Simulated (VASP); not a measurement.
Crystal: SbAu (zincblende type).

```
CELL_PARAMETERS angstrom
0.00000 3.11088 3.11088
3.11088 0.00000 3.11088
3.11088 3.11088 0.00000
ATOMIC_POSITIONS crystal
Au 0.00000 0.00000 0.00000
Sb 0.25000 0.25000 0.25000
```

Program: VASP 6.6.1. Alike in all runs: cell as given; k mesh 10 × 10 × 10; smearing fermi-dirac 0.08 eV.

Problem. Order these runs on this cell by their pressure, lowest first.
A. level PBE; potentials or basis VASP PAW PBE potentials, release 64 (Au, Sb); spin non-collinear, zero start, SOC; cutoff (eV) 520
B. level r2SCAN; potentials or basis VASP PAW PBE potentials, release 64 (Au, Sb); spin off; cutoff (eV) 550
C. level LDA; potentials or basis VASP PAW LDA potentials, release 64 (Au, Sb); spin off; cutoff (eV) 520

Solution. C (-4.9 GPa), B (-2.4 GPa), A (-0.6 GPa).

Caveats: the PAW data sets were made with another functional, which shifts forces and pressure a little (at least some runs); the cell stands under tension (at least some runs).

Cost: 3 timed runs behind this (inputs of 2 atoms) needed 55 s to 5.9 min of wall time each, on one MPI rank of Intel Xeon 8481C. Among them: r2SCAN single point, 2.1 min; PBE single point with spin-orbit coupling, 5.9 min. This isn't a like-for-like benchmark. The hosts were shared, so the times are rough.
